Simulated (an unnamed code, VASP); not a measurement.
# One calculation of Cs2Au, two programs

```
CELL_PARAMETERS angstrom
4.79198 0.00000 0.00000
-2.39599 4.14998 0.00000
0.00000 0.00000 5.31086
ATOMIC_POSITIONS crystal
Cs 0.33333 0.66667 0.50000
Cs 0.66667 0.33333 0.50000
Au 0.00000 0.00000 0.00000
```

Change from the starting cell: species swapped into the HfB2 type (P6/mmm, No. 191).

Alike in both runs: task relaxation of cell and atoms; functional PBE; k mesh 6 × 6 × 4; occupations gaussian, width 0.1 eV; no spin polarisation.

|  | VASP | unnamed code |
| --- | --- | --- |
| version | VASP 6.6.1 | unnamed code |
| potentials or method | VASP PAW PBE potentials, release 64 (Cs_sv, Au_sv_GW), cutoff 540 eV | scalar-relativistic, plane waves, PAW |
| valence electrons in the cell | 37 | 37 |

```tsv
	VASP	unnamed code	unnamed code less VASP
gap on the k mesh at the Fermi level, each at its own relaxed structure (eV)	none	none	-
relaxed volume (Å³/atom)	46.51	46.21	-0.302
relaxed length of the cell vector where the two differ most in proportion (Å)	4.139	4.121	-0.0184
```

A gap of «none» marks a metal or a gap that the smearing closes.

Spin-orbit coupling is off throughout. Noted on VASP's run: the volume moved by over 15 %.

Time and hardware:

- unnamed code: 53 s of wall time on 1 thread of an Intel Xeon Platinum 8259CL (Skylake/Cascade Lake), started by `dft run input.yaml --threads 1 --pin off --max-ram 2048MiB --backend cpu --events-out ev --progress --plain --runs-dir out`.

Each time is that of a single run on a host shared with other jobs, which can slow it. The unnamed code's time covers its whole relaxation, of 13 steps. The unnamed code was a development build. These times show the scale of the cost.
